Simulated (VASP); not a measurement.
HgSe:

```
Hg Se
1.0
     0.00000    3.03900    3.03900
     3.03900    0.00000    3.03900
     3.03900    3.03900    0.00000
Hg Se
1 1
Cartesian
  0.0000 0.0000 0.0000
  1.5195 1.5195 1.5195
```

| Item | Value |
| --- | --- |
| Program | VASP 6.6.1 |
| Task | relaxation of cell and atoms |
| Functional | r2SCAN |
| Dispersion | rVV10 |
| Potentials or basis | VASP PAW PBE potentials, release 64 (Hg, Se) |
| Cutoff | 550 eV |
| k mesh | 10 × 10 × 10 |
| Occupations | gaussian, width 0.1 eV |
| Spin | no spin polarisation |

At the start: pressure 2.4 GPa; volume 28.07 Å³/atom.

**Question.** Where does the relaxation end?

**Answer.** Over 3 steps the energy falls by 8.4 meV/atom and the volume is 29.23 Å³/atom (+4.2 %); space group F-43m (No. 216, to 0.1 Å) before and after.

Step by step:
| step | energy change (eV) | largest force (eV/Å) | pressure (GPa) | volume (Å³) |
| --- | --- | --- | --- | --- |
| 1 | 0.0000 | 0.0000 | 2.39 | 56.13 |
| 2 | -0.0132 | 0.0000 | -0.97 | 59.61 |
| 3 | -0.0167 | 0.0000 | 0.01 | 58.47 |

Final structure:
```
Hg Se
1.0
     0.00000    3.08052    3.08052
     3.08052    0.00000    3.08052
     3.08052    3.08052    0.00000
Hg Se
1 1
Direct
  0.00000 0.00000 0.00000
  0.25000 0.25000 0.25000
```

Caveat: the PAW data sets were made with another functional, which shifts forces and pressure a little.

Time and hardware: the VASP run behind this (2 atoms in its input) took 6.5 min on one MPI rank of Intel Xeon 6975P-C (Granite Rapids). Command: `mpirun -np 1 vasp_std > vasp.out`. The host was shared with other jobs.
